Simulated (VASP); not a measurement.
# GaAs in VASP: single point with PBE+D3(BJ)

Aim: the single point of GaAs with PBE+D3(BJ).

Program: VASP 6.6.1. These are calculated values, not measurements. Logs are shortened: lines on timing, memory, paths and dates and some standing lists are left out, and cuts for length are marked.

## 1. The cell of the first run

The cell holds a slab with vacuum, 2 atoms: a = 4.024 Å, b = 4.024 Å, c = 16.088 Å, α = 90.00°, β = 90.00°, γ = 120.00°.

## 2. Single point, PBE+D3(BJ)

The input, INCAR:

```
SYSTEM = GaAs
  PREC = Accurate
  ENCUT = 400
  EDIFF = 1E-6
  ISMEAR = -4
  SIGMA = 0.05
  LREAL = .False.
  LASPH = .True.
  NELM = 120
  ALGO = Normal
  ISIF = 2
  LWAVE = .False.
  LCHARG = .False.
  LDIPOL = .True.
  IDIPOL = 3
  DIPOL = 0.5 0.5 0.267
  GGA = PE
  IVDW = 12
  NBANDS = 16
  ISYM = 0
  GGA_COMPAT = .False.
  NELMDL = -8
```

The input, KPOINTS:

```
Automatic mesh
0
Gamma
  9 9 1
  0 0 0
```

The input, POSCAR:

```
GaAs
1.0
    4.0241507618      0.0000000000      0.0000000000
   -2.0120753809      3.4850167884      0.0000000000
    0.0000000000      0.0000000000     16.0876031795
Ga As
1 1
Direct
    0.3333333333      0.6666666667      0.2851638699
    0.6666666667      0.3333333333      0.2486386540
```

Potentials or basis: VASP PAW PBE potentials, release 64 (Ga_d, As).

The run is started by

```console
$ cat potpaw_PBE.64/Ga_d/POTCAR potpaw_PBE.64/As/POTCAR > POTCAR
$ mpirun -np 1 vasp_std > vasp.out
```

OUTCAR:

```text
SYSTEM = GaAs
   PREC = Accurate
   ENCUT = 400
   EDIFF = 1E-6
   ISMEAR = -4
   LREAL = .False.
   LASPH = .True.
   NELM = 120
   ISIF = 2
   GGA = PE
   IVDW = 12
   ISYM = 0
   NELMDL = -8
 IVDW          = 12

 ion  position               nearest neighbor table
   1  0.333  0.667  0.285-   2 2.40   2 2.40   2 2.40
   2  0.667  0.333  0.249-   1 2.40   1 2.40   1 2.40

IMPORTANT INFORMATION: All symmetrisations will be switched off!
NOSYMM: (Re-)initialisation of all symmetry stuff for point group C_1.

----------------------------------------------------------------------------------------

                                     Primitive cell

  volume of cell :     225.6163

  direct lattice vectors                    reciprocal lattice vectors
     4.024150762  0.000000000  0.000000000     0.248499636  0.143471332  0.000000000
    -2.012075381  3.485016788  0.000000000     0.000000000  0.286942664  0.000000000
     0.000000000  0.000000000 16.087603180     0.000000000  0.000000000  0.062159663

  length of vectors
     4.024150762  4.024150762 16.087603180     0.286942664  0.286942664  0.062159663

  position of ions in fractional coordinates (direct lattice)
     0.333333333  0.666666667  0.285163870
     0.666666667  0.333333333  0.248638654

  ion indices of the primitive-cell ions
   primitive index   ion index
                 1           1
                 2           2

----------------------------------------------------------------------------------------

 KPOINTS: Automatic mesh

Automatic generation of k-mesh.
 Grid dimensions read from file:
 generate k-points for:    9    9    1

 Generating k-lattice:

  Cartesian coordinates                     Fractional coordinates (reciprocal lattice)
     0.027611071  0.015941259  0.000000000     0.111111111  0.000000000  0.000000000
     0.000000000  0.031882518  0.000000000     0.000000000  0.111111111  0.000000000
     0.000000000  0.000000000  0.062159663     0.000000000  0.000000000  1.000000000

  Length of vectors
     0.031882518  0.031882518  0.062159663

  Shift w.r.t. Gamma in fractional coordinates (k-lattice)
     0.000000000  0.000000000  0.000000000

 TETIRR: Found    240 inequivalent tetrahedra from      486

 Subroutine IBZKPT returns following result:
 ===========================================

 Found     41 irreducible k-points:

 Following reciprocal coordinates:
            Coordinates               Weight
  0.000000  0.000000  0.000000      1.000000
  0.111111  0.000000  0.000000      2.000000
  0.000000  0.111111  0.000000      2.000000
 -0.111111  0.111111  0.000000      2.000000
  0.222222 -0.000000  0.000000      2.000000
  0.000000  0.222222  0.000000      2.000000
[... 16 lines left out ...]
  0.333333  0.111111  0.000000      2.000000
 -0.111111  0.444444  0.000000      2.000000
 [... further k-points ...]
   k-points           NKPTS =     41   k-points in BZ     NKDIM =     41   number of bands    NBANDS=     16
   number of dos      NEDOS =    301   number of ions     NIONS =      2
   total plane-waves  NPLWV =  84672
   dimension x,y,z NGX =    28 NGY =   28 NGZ =  108
   dimension x,y,z NGXF=    56 NGYF=   56 NGZF=  216
   ions per type =               1   1
   NGX,Y,Z   is equivalent  to a cutoff of  11.57, 11.57, 11.16 a.u.
   NGXF,Y,Z  is equivalent  to a cutoff of  23.13, 23.13, 22.32 a.u.
 SYSTEM =  GaAs
   PREC   = accura    normal or accurate (medium, high low for compatibility)
   ISTART =      0    job   : 0-new  1-cont  2-samecut
   ICHARG =      2    charge: 1-file 2-atom 10-const
   ISPIN  =      1    spin polarized calculation?
   LNONCOLLINEAR =      F non collinear calculations
   LSORBIT =      F    spin-orbit coupling
   LASPH  =      T    aspherical Exc in radial PAW
   ENCUT  =  400.0 eV  29.40 Ry    5.42 a.u.   6.56  6.56 26.23*2*pi/ulx,y,z
   NELM   =    120;   NELMIN=  2; NELMDL= -8     # of ELM steps
   EDIFF  = 0.1E-05   stopping-criterion for ELM
   LREAL  =      F    real-space projection
   EDIFFG = 0.1E-04   stopping-criterion for IOM
   NSW    =      0    number of steps for IOM
   IBRION =     -1    ionic relax: 0-MD 1-quasi-New 2-CG
   NFREE  =      0    steps in history (QN), initial steepest desc. (CG)
   ISIF   =      2    stress and relaxation
   ISYM   =      0    0-nonsym 1-usesym 2-fastsym
   POTIM  = 0.5000    time-step for ionic-motion
   TEBEG  =    0.0;   TEEND  =   0.0 temperature during run
   PSTRESS=    0.0 pullay stress
   NELECT =      18.0000    total number of electrons
   NUPDOWN=      -1.0000    fix difference up-down
   EMIN   =  10.00;   EMAX   =-10.00  energy-range for DOS
   EFERMI =   0.00;   METHOD = LEGACY
   ISMEAR =    -4;   SIGMA  =   0.05  broadening in eV -4-tet -1-fermi 0-gaus
   EFERMI_NEDOS =   21; number of points for ismear=-14 and -15
   IALGO  =     38    algorithm
   IMIX   =      4    mixing-type and parameters
     AMIX     =   0.40;   BMIX     =  1.00
     AMIX_MAG =   1.60;   BMIX_MAG =  1.00
  volume/ion in A,a.u.               =     112.81       761.27
  Fermi-wavevector in a.u.,A,eV,Ry     =   0.704762  1.331806  6.757861  0.496689
  Thomas-Fermi vector in A             =   1.790090
   LORBIT       =      0    0 simple, 1 ext, 2 COOP (PROOUT), +10 PAW based schemes
   GGA     = PE    functional components
   LHFCALC =     F    Hartree Fock is set to
   AEXX    =    0.0000 exact exchange contribution
   IVDW    =    12    specifies the selected vdW correction
   LEPSILON=     F    determine dielectric tensor
   LRPA    =     F    only Hartree local field effects (RPA)
 non-spin polarized calculation
 Fermi weights with tetrahedron method witout Bloechl corrections
  energy-cutoff  :      400.00
  volume of cell :      225.62
 maximum number of plane-waves:      4145
   NGX = 13   NGY = 13   NGZ = 53

 number of electron      18.0000010 magnetization

 dipolmoment           0.000000      0.000000     -0.060167 electrons x Angstroem

 Free energy of the ion-electron system (eV)
  ---------------------------------------------------
  ext. energy  EPLUGINS =         0.00000000
  ---------------------------------------------------
  free energy    TOTEN  =        -7.46303889 eV

  energy without entropy =       -7.46303889  energy(sigma->0) =       -7.46303889

 E-fermi :  -3.4569     XC(G=0):  -2.7290

 val. band max:       -3.4704013175   @ k =   0.3333   0.3333   0.0000
 cond. band min:      -2.2522386311   @ k =   0.0000   0.0000   0.0000
 fundamental gap:      1.2181626864
 Fermi energy:        -3.4569429548

 k-point     1 :       0.0000    0.0000    0.0000
  band No.  band energies     occupation
      1     -17.9352      2.00000
      2     -17.8348      2.00000
      3     -17.8348      2.00000
      4     -17.7732      2.00000
      5     -17.7732      2.00000
      6     -14.6009      2.00000
[... 8 lines left out ...]
     15       1.8409      0.00000
     16       3.1380      0.00000

 k-point     2 :       0.1111    0.0000    0.0000
  band No.  band energies     occupation
      1     -17.9313      2.00000
      2     -17.8385      2.00000
      3     -17.8338      2.00000
      4     -17.7749      2.00000
      5     -17.7699      2.00000
      6     -14.4847      2.00000
[... 8 lines left out ...]
     15       2.0591      0.00000
     16       3.0804      0.00000

 k-point     3 :       0.0000    0.1111    0.0000
  band No.  band energies     occupation
      1     -17.9313      2.00000
      2     -17.8385      2.00000
      3     -17.8338      2.00000
      4     -17.7749      2.00000
      5     -17.7699      2.00000
      6     -14.4847      2.00000
[... 8 lines left out ...]
     15       2.0591      0.00000
     16       3.0804      0.00000

 k-point     4 :      -0.1111    0.1111    0.0000
  band No.  band energies     occupation
      1     -17.9313      2.00000
      2     -17.8385      2.00000
      3     -17.8338      2.00000
      4     -17.7749      2.00000
      5     -17.7699      2.00000
      6     -14.4847      2.00000
[... 8 lines left out ...]
     15       2.0591      0.00000
     16       3.0804      0.00000

 k-point     5 :       0.2222   -0.0000    0.0000
  band No.  band energies     occupation
      1     -17.9229      2.00000
      2     -17.8469      2.00000
      3     -17.8320      2.00000
      4     -17.7793      2.00000
      5     -17.7610      2.00000
      6     -14.1511      2.00000
[... 8 lines left out ...]
     15       3.1285      0.00000
     16       3.1937      0.00000

 k-point     6 :       0.0000    0.2222    0.0000
  band No.  band energies     occupation
      1     -17.9229      2.00000
      2     -17.8469      2.00000
      3     -17.8320      2.00000
      4     -17.7793      2.00000
      5     -17.7610      2.00000
      6     -14.1511      2.00000
[... 8 lines left out ...]
     15       3.1285      0.00000
     16       3.1937      0.00000
[... 267 lines left out ...]
 k-point    21 :       0.1111    0.2222    0.0000
  band No.  band energies     occupation
      1     -17.9172      2.00000
      2     -17.8523      2.00000
      3     -17.8317      2.00000
      4     -17.7819      2.00000
      5     -17.7546      2.00000
      6     -13.8442      2.00000
[... 8 lines left out ...]
     15       3.2560      0.00000
     16       4.0062      0.00000

 k-point    22 :       0.3333   -0.1111    0.0000
  band No.  band energies     occupation
      1     -17.9172      2.00000
      2     -17.8523      2.00000
      3     -17.8317      2.00000
      4     -17.7819      2.00000
      5     -17.7546      2.00000
      6     -13.8442      2.00000
[... 8 lines left out ...]
     15       3.2560      0.00000
     16       4.0062      0.00000

 k-point    23 :       0.3333    0.1111    0.0000
  band No.  band energies     occupation
      1     -17.9129      2.00000
      2     -17.8566      2.00000
      3     -17.8315      2.00000
      4     -17.7854      2.00000
      5     -17.7459      2.00000
      6     -13.3584      2.00000
[... 8 lines left out ...]
     15       4.0716      0.00000
     16       4.5879      0.00000

 k-point    24 :      -0.1111    0.4444    0.0000
  band No.  band energies     occupation
      1     -17.9129      2.00000
      2     -17.8566      2.00000
      3     -17.8315      2.00000
      4     -17.7854      2.00000
      5     -17.7459      2.00000
      6     -13.3584      2.00000
[... 8 lines left out ...]
     15       4.0716      0.00000
     16       4.5879      0.00000

 [... further k-points ...]

------------------------ aborting loop because EDIFF is reached ----------------------------------------

 vacuum level on the upper side and lower side of the slab       (xc-potential included)        -0.384         0.361

 Edisp (eV)   -0.26648

 E8    (eV) :    -0.1266

  FORCE on cell =-STRESS in cart. coord.  units (eV):
  Direction    XX          YY          ZZ          XY          YZ          ZX
  --------------------------------------------------------------------------------------
  -------------------------------------------------------------------------------------
  Total      -0.00753    -0.00758    -0.05182    -0.00004     0.00000    -0.00000
  in kB      -0.05344    -0.05380    -0.36800    -0.00031     0.00000    -0.00001
  external pressure =       -0.16 kB  Pullay stress =        0.00 kB

 VOLUME and BASIS-vectors are now :
 -----------------------------------------------------------------------------
  energy-cutoff  :      400.00
  volume of cell :      225.62
      direct lattice vectors                 reciprocal lattice vectors
     4.024150762  0.000000000  0.000000000     0.248499636  0.143471332  0.000000000
    -2.012075381  3.485016788  0.000000000     0.000000000  0.286942664  0.000000000
     0.000000000  0.000000000 16.087603180     0.000000000  0.000000000  0.062159663

 POSITION                                       TOTAL-FORCE (eV/Angst)
 -----------------------------------------------------------------------------------
     -0.00000      2.32334      4.58760         0.000004     -0.000002      0.013142
      2.01208      1.16167      4.00000        -0.000004      0.000002     -0.013142
 -----------------------------------------------------------------------------------
    total drift:                                0.000009     -0.000006     -0.000773

  FREE ENERGIE OF THE ION-ELECTRON SYSTEM (eV)
  ---------------------------------------------------
  free  energy   TOTEN  =        -7.7295227790 eV

  energy  without entropy=       -7.7295227790  energy(sigma->0) =       -7.72952278

 vacuum level on the upper side and lower side of the slab         1.311         2.086
```

Wall time 3.1 min (1 thread of Intel Xeon 8481C, shared host); peak memory 0.34 GiB.

Results:

```yaml
Free_energy: -7.7295 eV
Largest_force: 0.013 eV/Å
Band_gap_on_the_k_mesh: 1.22 eV (least direct gap 1.31 eV)
Dispersion_energy_per_atom: -0.133 eV
```

Forces in eV/Å, atoms in the order of the input:
```
Ga   0.000  0.000  0.013
As   0.000  0.000 -0.013
```
